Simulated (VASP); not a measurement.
A run of VASP 6.6.1:

The input INCAR:

```
SYSTEM = MoS2
PREC     = Accurate       ! precision mode
ENCUT    = 520            ! plane-wave cutoff, eV
EDIFF    = 1E-6           ! SCF threshold, eV
ISMEAR   = 0              ! smearing method
SIGMA    = 0.01           ! smearing width, eV
LREAL    = .FALSE.        ! projectors in reciprocal space
LASPH    = .TRUE.         ! aspherical terms in the spheres
NELM     = 80             ! most SCF steps
ALGO     = Normal         ! electronic algorithm
ISIF     = 2              ! what is computed and relaxed
LWAVE    = .FALSE.        ! write WAVECAR
LCHARG   = .FALSE.        ! write CHGCAR
GGA      = CA             ! functional
NBANDS   = 20             ! bands
```

File KPOINTS:

```
regular mesh
0
G
  8 8 8
  0 0 0
```

The input POSCAR:

```
MoS2
1.0
    1.5803772491      0.9213662768      5.9967565166
   -1.5459118772      0.9135505540      5.9889407938
    0.0104640714     -1.7899873875      5.9860800407
Mo S
1 2
Direct
   -0.0002643893      0.0004442758      0.0000765797
    0.2509015115      0.2459510608      0.2444176479
    0.4163628778      0.4206046634      0.4225057724
```

Potentials or basis: VASP PAW LDA potentials, release 64 (Mo_sv, S).

Launch:

```sh
$ cat potpaw_LDA.64/Mo_sv/POTCAR potpaw_LDA.64/S/POTCAR > POTCAR
$ mpirun -np 1 vasp_std > vasp.out
```

Hardware: 1 thread of Intel(R) Xeon(R) 6975P-C (Granite Rapids) (shared host).

Q: How long does it take, and how much memory?

A: Wall time 5.1 min on 1 thread of Intel(R) Xeon(R) 6975P-C (Granite Rapids), on a shared host, peak memory 0.43 GiB. Counts: scf iterations 14, k points 260.
